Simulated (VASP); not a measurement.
Wanted: the native input for a VASP 6.6.1 run.

- Task: single point
- Functional: HSE06
- Potentials or basis: VASP PAW PBE potentials, release 64 (Sr_sv, O)
- Cutoff: 520 eV
- k mesh: 6 × 6 × 6
- Occupations: gaussian, width 0.01 eV
- Spin: no spin polarisation
- Dipole correction: no
- Grid for exact exchange (PRECFOCK): Normal
- Further INCAR settings: ALGO = Normal; EDIFF = 1e-07; NBANDS = 15
- Share of exact exchange: 0.25
- Screening parameter: 0.2079 1/Å

Crystal: SrO.

```
CELL_PARAMETERS angstrom
0.00000 2.71766 2.57989
2.71766 0.00000 2.57989
2.71766 2.71766 0.00000
ATOMIC_POSITIONS crystal
Sr 0.00000 0.00000 0.00000
O 0.50000 0.50000 0.50000
```

This cell differs from its parent crystal: biaxial xy strain +5.3%.

These files were run (other wordings do the same):

POSCAR

```
SrO
1.0
    0.0000000000      2.7176585768      2.5798923266
    2.7176585768      0.0000000000      2.5798923266
    2.7176585768      2.7176585768      0.0000000000
Sr O
1 1
Direct
    0.0000000000      0.0000000000      0.0000000000
    0.5000000000      0.5000000000      0.5000000000
```

INCAR.step1

```
SYSTEM = SrO
PREC     = Accurate       ! precision mode
ENCUT    = 520            ! plane-wave cutoff, eV
EDIFF    = 1E-5           ! SCF threshold, eV
ISMEAR   = 0              ! smearing method
SIGMA    = 0.01           ! smearing width, eV
LREAL    = .FALSE.        ! projectors in reciprocal space
LASPH    = .TRUE.         ! aspherical terms in the spheres
NELM     = 80             ! most SCF steps
ALGO     = Normal         ! electronic algorithm
ISIF     = 2              ! what is computed and relaxed
LWAVE    = .TRUE.         ! write WAVECAR
LCHARG   = .FALSE.        ! write CHGCAR
GGA      = PE             ! functional
NBANDS   = 15             ! bands
```

INCAR.step2

```
SYSTEM = SrO
PREC     = Accurate       ! precision mode
ENCUT    = 520            ! plane-wave cutoff, eV
EDIFF    = 1E-7           ! SCF threshold, eV
ISMEAR   = 0              ! smearing method
SIGMA    = 0.01           ! smearing width, eV
LREAL    = .FALSE.        ! projectors in reciprocal space
LASPH    = .TRUE.         ! aspherical terms in the spheres
NELM     = 80             ! most SCF steps
ALGO     = Normal         ! electronic algorithm
ISIF     = 2              ! what is computed and relaxed
LWAVE    = .FALSE.        ! write WAVECAR
LCHARG   = .FALSE.        ! write CHGCAR
GGA      = PE             ! functional
LHFCALC  = .TRUE.         ! exact exchange
HFSCREEN = 0.2079         ! screening, 1/A
PRECFOCK = Normal       
ISTART   = 1            
NBANDS   = 15             ! bands
```

KPOINTS

```
Automatic mesh
0
G
  6 6 6
  0 0 0
```

Potentials or basis: VASP PAW PBE potentials, release 64 (Sr_sv, O).

Launch:

```sh
$ cat potpaw_PBE.64/Sr_sv/POTCAR potpaw_PBE.64/O/POTCAR > POTCAR
$ cp INCAR.step1 INCAR
$ mpirun -np 1 vasp_std > vasp.out
$ cp INCAR.step2 INCAR
$ mpirun -np 1 vasp_std > vasp.out
```

Results of the run:

```yaml
Pressure: -7.1 GPa
Band_gap_on_the_k_mesh: 4.52 eV
```

Caveat: the cell differs from its parent crystal (biaxial xy strain +5.3%); the cell stands under tension; the PAW data sets were made with another functional, which shifts forces and pressure a little.

Run time: 72 min on 1 thread of AMD EPYC 7R13 Processor (Zen 3), on a shared host, peak memory 0.26 GiB.
